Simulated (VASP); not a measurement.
# Ga16Sb15 (a cell with a defect) in VASP: single point with r2SCAN

Aim: the single point of Ga16Sb15 (a cell with a defect) with r2SCAN.

Everything below comes from runs of VASP 6.6.1. Logs are shortened: lines on timing, memory, paths and dates and some standing lists are left out, and cuts for length are marked.

## 1. The cell of the first run

The cell holds a defect, 31 atoms: a = 10.622 Å, b = 10.622 Å, c = 10.622 Å, α = 109.47°, β = 109.47°, γ = 109.47°.

## 2. Single point, r2SCAN

Contents of POSCAR:

```
Ga16Sb15
1.0
   -6.1326088200      6.1326088200     -6.1326088200
    6.1326088200      6.1326088200      6.1326088200
    6.1326088200     -6.1326088200     -6.1326088200
Ga Sb
16 15
Direct
    0.0291234600      0.0013917600      0.0104878900
   -0.0103853600      0.2446572000      0.7594874200
   -0.0093207900      0.5108482000      0.4962589700
    0.0310580400      0.7651137100      0.2534583000
    0.2465561300      0.0009959900      0.7279448100
    0.2470348600      0.2839292900      0.5358539500
    0.2469846100      0.4764120000      0.2524531000
    0.2474208900      0.7332803300     -0.0139320600
    0.4612696500     -0.0177660700      0.4698125800
    0.4669957400      0.2197639600      0.2285641700
    0.5044228100      0.5019775500      0.0179069500
    0.5037871200      0.7667934300      0.7522727400
    0.7148994100      0.0035370200      0.2556575500
    0.7472864000      0.2534730300      0.0033843400
    0.7791376400      0.5362489100      0.7872738700
    0.7468418800      0.7541711100      0.5038267700
    0.2470277600      0.0738772900      0.3231936200
   -0.0068805000      0.2367887400      0.0104141200
   -0.0114364600      0.4882478700      0.7387443700
   -0.0075343200      0.7605243100      0.4869883300
    0.2472906100     -0.0264283700     -0.0378493300
    0.2472140900      0.2588568200      0.7704938900
    0.2470340500      0.5185173700      0.5099521400
    0.2473952100      0.7109853600      0.2267308700
    0.5008278700      0.0145246900      0.7416769000
    0.5013655300      0.4910465900      0.2654878100
    0.5059793000      0.7464799700     -0.0028095700
    0.7348866200      0.0024676300      0.5064635000
    0.7398840100      0.2552427100      0.2529396900
    0.7577656200      0.5128577600      0.0169007000
    0.7559199800      0.7643039600      0.7616113800
```

Contents of INCAR.step1:

```
PREC     = Accurate       # precision mode
ENCUT    = 440            # plane-wave cutoff, eV
ISMEAR   = -1             # smearing method
SIGMA    = 0.01           # smearing width, eV
LREAL    = Auto         
LASPH    = T              # aspherical terms in the spheres
NELM     = 120            # most SCF steps
NELECT   = 280.0        
NBANDS   = 162            # bands
GGA      = PE             # functional
ALGO     = Normal         # electronic algorithm
EDIFF    = 1E-5           # SCF threshold, eV
LWAVE    = T              # write WAVECAR
LCHARG   = F              # write CHGCAR
GGA_COMPAT= F
```

Contents of INCAR.step2:

```
PREC     = Accurate       # precision mode
ENCUT    = 440            # plane-wave cutoff, eV
EDIFF    = 1E-6           # SCF threshold, eV
ISMEAR   = -1             # smearing method
SIGMA    = 0.01           # smearing width, eV
LREAL    = Auto         
LASPH    = T              # aspherical terms in the spheres
NELM     = 120            # most SCF steps
ALGO     = Normal         # electronic algorithm
ISIF     = 2              # what is computed and relaxed
LWAVE    = F              # write WAVECAR
LCHARG   = F              # write CHGCAR
METAGGA  = R2SCAN         # meta-GGA
LMIXTAU  = T            
NELECT   = 280.0        
NBANDS   = 162            # bands
ISTART   = 1            
GGA_COMPAT= F
```

Contents of KPOINTS:

```
Automatic mesh
0
Gamma
  1 1 1
  0.25 0.25 0.25
```

Potentials or basis: VASP PAW PBE potentials, release 64 (Ga_d, Sb).

Run with:

```sh
$ cat potpaw_PBE.64/Ga_d/POTCAR potpaw_PBE.64/Sb/POTCAR > POTCAR
$ cp INCAR.step1 INCAR
$ mpirun -np 1 vasp_std > vasp.out
$ cp INCAR.step2 INCAR
$ mpirun -np 1 vasp_std > vasp.out
```

OUTCAR:

```text
PREC = Accurate
   ENCUT = 440
   EDIFF = 1E-6
   ISMEAR = -1
   LREAL = Auto
   LASPH = T
   NELM = 120
   ISIF = 2
   METAGGA = R2SCAN
   NELECT = 280.0
   ISTART = 1

 ion  position               nearest neighbor table
   1  0.029  0.001  0.010-  21 2.62  18 2.65  31 2.71  17 2.99
   2  0.990  0.245  0.759-  22 2.65  28 2.66  19 2.67  18 2.68
   3  0.991  0.511  0.496-  23 2.65  29 2.66  19 2.67  20 2.68
   4  0.031  0.765  0.253-  24 2.63  20 2.66  30 2.72  17 2.97
   5  0.247  0.001  0.728-  21 2.60  20 2.61  25 2.61  22 2.62
   6  0.247  0.284  0.536-  17 2.59  22 2.59  23 2.60
   7  0.247  0.476  0.252-  24 2.59  18 2.61  26 2.61  23 2.62
   8  0.247  0.733  0.986-  24 2.64  21 2.65  19 2.66  27 2.66
   9  0.461  0.982  0.470-  24 2.63  25 2.66  28 2.72  17 2.95
  10  0.467  0.220  0.229-  21 2.62  26 2.65  29 2.71  17 3.01
  11  0.504  0.502  0.018-  22 2.65  30 2.66  27 2.67  26 2.68
  12  0.504  0.767  0.752-  23 2.65  31 2.66  27 2.67  25 2.68
  13  0.715  0.004  0.256-  28 2.61  29 2.61  27 2.61
  14  0.747  0.253  0.003-  25 2.65  18 2.65  29 2.67  30 2.67
  15  0.779  0.536  0.787-  31 2.61  30 2.61  19 2.61
  16  0.747  0.754  0.504-  26 2.65  20 2.65  31 2.67  28 2.67
  17  0.247  0.074  0.323-   6 2.59   9 2.95   4 2.97   1 2.99  10 3.01  21 3.62  24 3.65
  18  0.993  0.237  0.010-   7 2.61   1 2.65  14 2.65   2 2.68
  19  0.989  0.488  0.739-  15 2.61   8 2.66   3 2.67   2 2.67
  20  0.992  0.761  0.487-   5 2.61  16 2.65   4 2.66   3 2.68
  21  0.247  0.974  0.962-   5 2.60   1 2.62  10 2.62   8 2.65  17 3.62
  22  0.247  0.259  0.770-   6 2.59   5 2.62   2 2.65  11 2.65
  23  0.247  0.519  0.510-   6 2.60   7 2.62  12 2.65   3 2.65
  24  0.247  0.711  0.227-   7 2.59   9 2.63   4 2.63   8 2.64  17 3.65
  25  0.501  0.015  0.742-   5 2.61  14 2.65   9 2.66  12 2.68
  26  0.501  0.491  0.265-   7 2.61  10 2.65  16 2.65  11 2.68
  27  0.506  0.746  0.997-  13 2.61   8 2.66  11 2.67  12 2.67
  28  0.735  0.002  0.506-  13 2.61   2 2.66  16 2.67   9 2.72
  29  0.740  0.255  0.253-  13 2.61   3 2.66  14 2.67  10 2.71
  30  0.758  0.513  0.017-  15 2.61  11 2.66  14 2.67   4 2.72
  31  0.756  0.764  0.762-  15 2.61  12 2.66  16 2.67   1 2.71

  LATTYP: Found a body centered cubic cell.
 ALAT       =    12.2652176400

  Lattice vectors:

 A1 = (  -6.1326088200,   6.1326088200,  -6.1326088200)
 A2 = (   6.1326088200,   6.1326088200,   6.1326088200)
 A3 = (   6.1326088200,  -6.1326088200,  -6.1326088200)

Analysis of symmetry for initial positions (statically):
=====================================================================
 Subroutine PRICEL returns:
 Original cell was already a primitive cell.

 Routine SETGRP: Setting up the symmetry group for a
 body centered cubic supercell.

 Subroutine GETGRP returns: Found  1 space group operations
 (whereof  1 operations were pure point group operations)
 out of a pool of 48 trial point group operations.

The static configuration has the point symmetry C_1 .

Analysis of symmetry for dynamics (positions and initial velocities):
=====================================================================
 Subroutine PRICEL returns:
 Original cell was already a primitive cell.

 Routine SETGRP: Setting up the symmetry group for a
 body centered cubic supercell.

 Subroutine GETGRP returns: Found  1 space group operations
 (whereof  1 operations were pure point group operations)
 out of a pool of 48 trial point group operations.

The dynamic configuration has the point symmetry C_1 .

 Subroutine INISYM returns: Found  1 space group operations
 (whereof  1 operations are pure point group operations),
 and found     1 'primitive' translations

----------------------------------------------------------------------------------------

                                     Primitive cell

  volume of cell :     922.5625

  direct lattice vectors                    reciprocal lattice vectors
    -6.132608820  6.132608820 -6.132608820     0.000000000  0.081531370 -0.081531370
     6.132608820  6.132608820  6.132608820     0.081531370  0.081531370  0.000000000
     6.132608820 -6.132608820 -6.132608820     0.081531370  0.000000000 -0.081531370

  length of vectors
    10.621990059 10.621990059 10.621990059     0.115302769  0.115302769  0.115302769

  position of ions in fractional coordinates (direct lattice)
     0.029123460  0.001391760  0.010487890
     0.989614640  0.244657200  0.759487420
     0.990679210  0.510848200  0.496258970
     0.031058040  0.765113710  0.253458300
     0.246556130  0.000995990  0.727944810
     0.247034860  0.283929290  0.535853950
[... 23 lines left out ...]
     0.757765620  0.512857760  0.016900700
     0.755919980  0.764303960  0.761611380

  ion indices of the primitive-cell ions
   primitive index   ion index
                 1           1
                 2           2
                 3           3
                 4           4
                 5           5
                 6           6
[... 23 lines left out ...]
                30          30
                31          31

----------------------------------------------------------------------------------------

 KPOINTS: Automatic mesh

Automatic generation of k-mesh.
 Grid dimensions read from file:
 generate k-points for:    1    1    1

 Generating k-lattice:

  Cartesian coordinates                     Fractional coordinates (reciprocal lattice)
     0.000000000  0.081531370 -0.081531370     1.000000000  0.000000000  0.000000000
     0.081531370  0.081531370  0.000000000     0.000000000  1.000000000  0.000000000
     0.081531370  0.000000000 -0.081531370     0.000000000  0.000000000  1.000000000

  Length of vectors
     0.115302769  0.115302769  0.115302769

  Shift w.r.t. Gamma in fractional coordinates (k-lattice)
     0.250000000  0.250000000  0.250000000

 Subroutine IBZKPT returns following result:
 ===========================================

 Found      1 irreducible k-points:

 Following reciprocal coordinates:
            Coordinates               Weight
  0.250000  0.250000  0.250000      2.000000
   k-points           NKPTS =      1   k-points in BZ     NKDIM =      1   number of bands    NBANDS=    162
   number of dos      NEDOS =    301   number of ions     NIONS =     31
   total plane-waves  NPLWV = 512000
   dimension x,y,z NGX =    80 NGY =   80 NGZ =   80
   dimension x,y,z NGXF=   160 NGYF=  160 NGZF=  160
   ions per type =              16  15
   NGX,Y,Z   is equivalent  to a cutoff of  12.52, 12.52, 12.52 a.u.
   NGXF,Y,Z  is equivalent  to a cutoff of  25.04, 25.04, 25.04 a.u.
 SYSTEM =  unknown system
   PREC   = accura    normal or accurate (medium, high low for compatibility)
   ISTART =      1    job   : 0-new  1-cont  2-samecut
   ICHARG =      0    charge: 1-file 2-atom 10-const
   ISPIN  =      1    spin polarized calculation?
   LNONCOLLINEAR =      F non collinear calculations
   LSORBIT =      F    spin-orbit coupling
   LASPH  =      T    aspherical Exc in radial PAW
   ENCUT  =  440.0 eV  32.34 Ry    5.69 a.u.  18.17 18.17 18.17*2*pi/ulx,y,z
   NELM   =    120;   NELMIN=  2; NELMDL=  0     # of ELM steps
   EDIFF  = 0.1E-05   stopping-criterion for ELM
   LREAL  =      T    real-space projection
   EDIFFG = 0.1E-04   stopping-criterion for IOM
   NSW    =      0    number of steps for IOM
   IBRION =     -1    ionic relax: 0-MD 1-quasi-New 2-CG
   NFREE  =      0    steps in history (QN), initial steepest desc. (CG)
   ISIF   =      2    stress and relaxation
   ISYM   =      2    0-nonsym 1-usesym 2-fastsym
   POTIM  = 0.5000    time-step for ionic-motion
   TEBEG  =    0.0;   TEEND  =   0.0 temperature during run
   PSTRESS=    0.0 pullay stress
   NELECT =     280.0000    total number of electrons
   NUPDOWN=      -1.0000    fix difference up-down
   EMIN   =  10.00;   EMAX   =-10.00  energy-range for DOS
   EFERMI =   0.00;   METHOD = LEGACY
   ISMEAR =    -1;   SIGMA  =   0.01  broadening in eV -4-tet -1-fermi 0-gaus
   EFERMI_NEDOS =   21; number of points for ismear=-14 and -15
   IALGO  =     38    algorithm
   IMIX   =      4    mixing-type and parameters
     AMIX     =   0.40;   BMIX     =  1.00
     AMIX_MAG =   1.60;   BMIX_MAG =  1.00
  volume/ion in A,a.u.               =      29.76       200.83
  Fermi-wavevector in a.u.,A,eV,Ry     =   1.100176  2.079032 16.468324  1.210388
  Thomas-Fermi vector in A             =   2.236583
   LORBIT       =      0    0 simple, 1 ext, 2 COOP (PROOUT), +10 PAW based schemes
   METAGGA = R2SCAN    functional components
   LHFCALC =     F    Hartree Fock is set to
   AEXX    =    0.0000 exact exchange contribution
   IVDW    =     0    specifies the selected vdW correction
   LEPSILON=     F    determine dielectric tensor
   LRPA    =     F    only Hartree local field effects (RPA)
 non-spin polarized calculation
  energy-cutoff  :      440.00
  volume of cell :      922.56
 maximum number of plane-waves:     19368
 NGX is ok and might be reduce to    72
   NGX = 37   NGY = 37   NGZ = 37

 number of electron     279.9999999 magnetization

 Free energy of the ion-electron system (eV)
  ---------------------------------------------------
  ext. energy  EPLUGINS =         0.00000000
  ---------------------------------------------------
  free energy    TOTEN  =      -582.01736451 eV

  energy without entropy =     -582.01736451  energy(sigma->0) =     -582.01736451

 E-fermi :   4.0038     XC(G=0):  -9.3982

 val. band max:        3.7392969909   @ k =   0.2500   0.2500   0.2500
 cond. band min:       4.4816404317   @ k =   0.2500   0.2500   0.2500
 fundamental gap:      0.7423434408
 Fermi energy:         4.0037548815

 k-point     1 :       0.2500    0.2500    0.2500
  band No.  band energies     occupation
      1     -11.5953      2.00000
      2     -11.5942      2.00000
      3     -11.5527      2.00000
      4     -11.5515      2.00000
      5     -11.5445      2.00000
      6     -11.5432      2.00000
[... 144 lines left out ...]
    151       6.0434      0.00000
    152       6.0834      0.00000
 [bands above 152 left out]

------------------------ aborting loop because EDIFF is reached ----------------------------------------

  FORCE on cell =-STRESS in cart. coord.  units (eV):
  Direction    XX          YY          ZZ          XY          YZ          ZX
  --------------------------------------------------------------------------------------
  -------------------------------------------------------------------------------------
  Total      -16.0027486    -27.7557734    -27.9463057     -0.1917560     -0.6293746     -0.2093779
  in kB      -27.7913334    -48.2023413    -48.5332312     -0.3330150     -1.0930096     -0.3636182
  external PRESSURE =     -41.5089686 kB  Pullay stress =       0.0000000 kB

 VOLUME and BASIS-vectors are now :
 -----------------------------------------------------------------------------
  energy-cutoff  :      440.00
  volume of cell :      922.56
      direct lattice vectors                 reciprocal lattice vectors
    -6.132608820  6.132608820 -6.132608820     0.000000000  0.081531370 -0.081531370
     6.132608820  6.132608820  6.132608820     0.081531370  0.081531370  0.000000000
     6.132608820 -6.132608820 -6.132608820     0.081531370  0.000000000 -0.081531370

 POSITION                                       TOTAL-FORCE (eV/Angst)
 -----------------------------------------------------------------------------------
     -0.10575      0.12282     -0.23439        -0.073659      0.091087      0.047213
      0.08911      2.91167     -9.22617        -0.004958      0.007740      0.022555
      0.10075      6.16492     -5.98598        -0.017568     -0.015638     -0.012658
      6.05604      3.32825      2.94732        -0.073596     -0.058395     -0.097333
      2.95828     -2.94606     -5.97013         0.018674     -0.046652     -0.043947
      3.51244     -0.02999     -3.05992        -0.002829      0.008494      0.005927
[... 23 lines left out ...]
     -1.39828      7.68859     -1.60557        -0.045850      0.026987      0.063963
      4.72208      4.65227     -4.61925        -0.042655     -0.056736     -0.028280
 -----------------------------------------------------------------------------------
    total drift:                                0.002434      0.032180     -0.033195

  FREE ENERGIE OF THE ION-ELECTRON SYSTEM (eV)
  ---------------------------------------------------
  free  energy   TOTEN  =      -582.0173645138 eV

  energy  without entropy=     -582.0173645138  energy(sigma->0) =     -582.01736451
```

Run time: 35 min. Hardware: 1 thread of Oxide Virtual Turin-like, shared host; peak memory 1.1 GiB.

Results:

| Property | Result |
| --- | --- |
| Free energy | -582.0174 eV |
| Largest force | 0.205 eV/Å |

Forces in eV/Å, atoms in the order of the input:
```
Ga  -0.074  0.091  0.047
Ga  -0.005  0.008  0.023
Ga  -0.018 -0.016 -0.013
Ga  -0.074 -0.058 -0.097
Ga   0.019 -0.047 -0.044
Ga  -0.003  0.008  0.006
Ga   0.017  0.043  0.056
Ga   0.002  0.005  0.003
Ga  -0.105 -0.092 -0.081
Ga  -0.067  0.038  0.093
Ga  -0.009  0.024  0.011
Ga   0.000 -0.013 -0.022
Ga   0.065 -0.061  0.082
Ga   0.002 -0.001 -0.013
Ga   0.066  0.072 -0.076
Ga  -0.009  0.001 -0.005
Sb   0.204 -0.010 -0.017
Sb   0.011  0.039 -0.039
Sb   0.054  0.003 -0.011
Sb   0.013  0.043 -0.038
Sb   0.065  0.032  0.013
Sb  -0.047  0.022  0.027
Sb  -0.046 -0.025 -0.023
Sb   0.072 -0.003  0.004
Sb  -0.003 -0.039  0.049
Sb  -0.007 -0.038  0.041
Sb   0.054 -0.009  0.005
Sb  -0.050  0.056  0.022
Sb  -0.040 -0.043 -0.038
Sb  -0.046  0.027  0.064
Sb  -0.043 -0.057 -0.028
```

Caveat: the k points lie up to 0.72 Å⁻¹ apart; the cell carries a net charge on a neutralising background, which shifts energy and pressure; the cell is charged against a uniform background, so pressure and absolute levels hang on convention; the PAW data sets were made with another functional, which shifts forces and pressure a little; spin-orbit coupling is left out, which moves the levels of the heavy elements.
